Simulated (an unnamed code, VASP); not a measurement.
# CdTe in VASP and in the unnamed code

```
Cd Te
1.0
     0.00000    3.25660    3.25660
     3.25660    0.00000    3.25660
     3.25660    3.25660    0.00000
Cd Te
1 1
Direct
  0.00000 0.00000 0.00000
  0.25000 0.25000 0.25000
```

Alike in both runs: task relaxation of the atoms; functional r2SCAN; k mesh 8 × 8 × 8; occupations fermi-dirac, width 0.02 eV; no spin polarisation.

|  | VASP | unnamed code |
| --- | --- | --- |
| version | VASP 6.6.1 | unnamed code |
| potentials or method | VASP PAW PBE potentials, release 64 (Cd, Te) | PAW plane waves |
| plane-wave cutoff (eV) | 520 | 500 |
| valence electrons in the cell | 18 | 36 |

The unnamed code gave:

* gap on the k mesh at the Fermi level, each at its own relaxed structure (eV): 1.23

**Question.** Estimate VASP's values.

**Answer.** gap on the k mesh at the Fermi level, each at its own relaxed structure (eV): 1.22.

VASP's potentials were made for PBE, not for r2SCAN. VASP's potentials hold 18 valence electrons a cell and the unnamed code's 36, so a difference there can come from the potentials and not from the codes. The unnamed code's warnings: stress scf threshold loose.

Spin-orbit coupling is off throughout. Noted on VASP's run: the relaxation stopped at its first step, so nothing moved.

Time and hardware:

|  | VASP | unnamed code |
| --- | --- | --- |
| wall time | not given | 8.3 s |
| run on | 1 core | 2 threads |
| processor | Intel Xeon Platinum 8488C (Sapphire Rapids) | AMD EPYC 9R14 (Zen 4) |
| launch command | `mpirun -np 1 vasp_std > vasp.out` | `dft run input.yaml --threads 2 --pin off --max-ram 5632MiB --backend cpu --events-out ev --progress --plain --runs-dir out` |

Each run was timed once on a host shared with other jobs, which can slow it. The unnamed code's time covers its whole relaxation. The unnamed code was a development build. These times show the scale of the cost.
